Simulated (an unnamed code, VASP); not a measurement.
## NbCuP2 in VASP and in the unnamed code

```xyz
4
Lattice="3.5635 0.0000 0.0000 -1.7818 3.0861 0.0000 0.0000 0.0000 5.5344" Properties=species:S:1:pos:R:3 pbc="T T T"
Nb    0.0000    2.0574    2.7672
Cu    0.0000    2.0574    0.0000
P     0.0000    0.0000    4.2607
P     0.0000    0.0000    1.2737
```

Alike in both runs: task relaxation of cell and atoms; functional PBE; k mesh 18 × 18 × 8; occupations gaussian, width 0.1 eV; no spin polarisation.

|  | VASP | unnamed code |
| --- | --- | --- |
| version | VASP 6.6.1 | unnamed code |
| potentials or method | VASP PAW PBE potentials, release 64 (Nb_sv, Cu, P) | scalar-relativistic, plane waves, PAW |
| plane-wave cutoff (eV) | 600 | 420 |
| valence electrons in the cell | 34 | 42 |

The unnamed code gave:

```
gap on the k mesh at the Fermi level, each at its own relaxed structure (eV)  : none
relaxed volume (Å³/atom)                                                      : 15.27
relaxed length of the cell vector where the two differ most in proportion (Å) : 5.533
```

**Question.** Estimate VASP's values.

**Answer.** gap on the k mesh at the Fermi level, each at its own relaxed structure (eV): none; relaxed volume (Å³/atom): 15.27; relaxed length of the cell vector where the two differ most in proportion (Å): 5.528.

A gap of «none» marks a metal or a gap that the smearing closes. VASP's potentials hold 34 valence electrons a cell and the unnamed code's 42, so a difference there can come from the potentials and not from the codes.

Cost of the runs:

- unnamed code: 131 s of wall time on 1 thread of an Arm Neoverse V2, started by `dft run input.yaml --threads 1 --pin off --max-ram 2048MiB --backend cpu --events-out ev --progress --plain --runs-dir out`.

Each run was timed once on a shared host, so it is rough. The unnamed code's time covers its whole relaxation, of 5 steps. The unnamed code was a development build.
